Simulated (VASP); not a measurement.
# GaB: single point with HF

GaB:

```xyz
2
Lattice="2.7625 0.0000 0.0000 0.0000 2.7625 0.0000 0.0000 0.0000 3.2675" Properties=species:S:1:pos:R:3 pbc="T T T"
Ga    1.3813    1.3813    1.6338
B     0.0000    0.0000    0.0000
```

```yaml
Program: VASP 6.6.1
Task: single point
Functional: HF
Potentials_or_basis: VASP PAW PBE potentials, release 64 (Ga_d, B)
Cutoff: 520 eV
k_mesh: 5 × 5 × 4
Occupations: fermi-dirac, width 0.05 eV
Spin: no spin polarisation
Dipole_correction: no
Grid_for_exact_exchange_PRECFOCK: Normal
Further_INCAR_settings: ALGO = Normal; EDIFF = 1e-06; NBANDS = 15
Share_of_exact_exchange: 1
```

| Item | Value |
| --- | --- |
| Pressure | -0.3 GPa |
| Band gap on the k mesh | zero (bands 8 and 9 overlap by 13.47 eV) |

Stress tensor (GPa, compression positive):
```
-0.34  0.00  0.00
 0.00 -0.34  0.00
 0.00  0.00 -0.22
```

Levels at points of the mesh, in eV from the Fermi level:
```
           k point  band 5  band 6  band 7  band 8  band 9  band 10  band 11  band 12
(0.00, 0.00, 0.00)  -28.48  -21.63   -4.77    4.82    5.79     5.79    12.79    13.05
(0.00, 0.00, 0.50)  -28.48  -17.19  -16.36    8.73    8.73    13.71    14.31    14.31
```

It took 12 min on 1 thread of AMD EPYC 7R13 Processor (Zen 3), with other jobs on the host, peak memory 0.12 GiB.

Caveat: the k points lie up to 0.48 Å⁻¹ apart, too coarse for converged energies and pressures of a metal; the PAW data sets were made with another functional, which shifts forces and pressure a little.
